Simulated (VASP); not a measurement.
Set up this calculation in VASP 6.6.1, as the native input.

```
Task                   : single point
Functional             : PBEsol
Potentials or basis    : VASP PAW PBE potentials, release 64 (Co_sv)
Cutoff                 : 690 eV
k mesh                 : 9 × 9 × 4
Occupations            : gaussian, width 0.1 eV
Spin                   : collinear spin, ferromagnetic start
Starting moments       : [3.0, 3.0] μB
Dipole correction      : no
Further INCAR settings : ALGO = Normal; EDIFF = 1e-06; NBANDS = 28
```

The structure of Co lies in POSCAR:

```
Co
1.0
    2.4719999032      0.0000000000      0.0000000000
   -1.2359999516      2.1408147143      0.0000000000
    0.0000000000      0.0000000000      4.0211440800
Co
2
Direct
    0.3333333300      0.6666666700      0.2500000000
    0.6666666700      0.3333333300      0.7500000000
```

These files were run (other wordings do the same):

INCAR

```
ALGO = Normal
EDIFF = 1E-6
ENCUT = 690
GGA = PS
GGA_COMPAT = F
ISIF = 2
ISMEAR = 0
ISPIN = 2
LASPH = T
LCHARG = T
LELF = T
LMAXMIX = 4
LORBIT = 11
LREAL = F
LVHAR = T
LWAVE = F
MAGMOM = 3 3
NBANDS = 28
NELM = 200
PREC = Accurate
SIGMA = 0.1
```

KPOINTS

```
k-points
0
Gamma
  9 9 4
```

Potentials or basis: VASP PAW PBE potentials, release 64 (Co_sv).

The run is started by

```sh
$ cat potpaw_PBE.64/Co_sv/POTCAR > POTCAR
$ mpirun -np 1 vasp_std > vasp.out
```

It gave:

```
Pressure                                              : -8.2 GPa
Net moment                                            : 3.09 μB per cell
Site moments                                          : Co +1.61 μB
Valence electrons inside the program's atomic spheres : Co 15.07
```

Caveat: the k points lie up to 0.39 Å⁻¹ apart; the PAW data sets were made with another functional, which shifts forces and pressure a little.

Run time: 45 s on 1 thread of Intel(R) Xeon(R) Platinum 8259CL CPU @ 2.50GHz (Skylake/Cascade Lake) (shared host), peak memory 0.19 GiB.
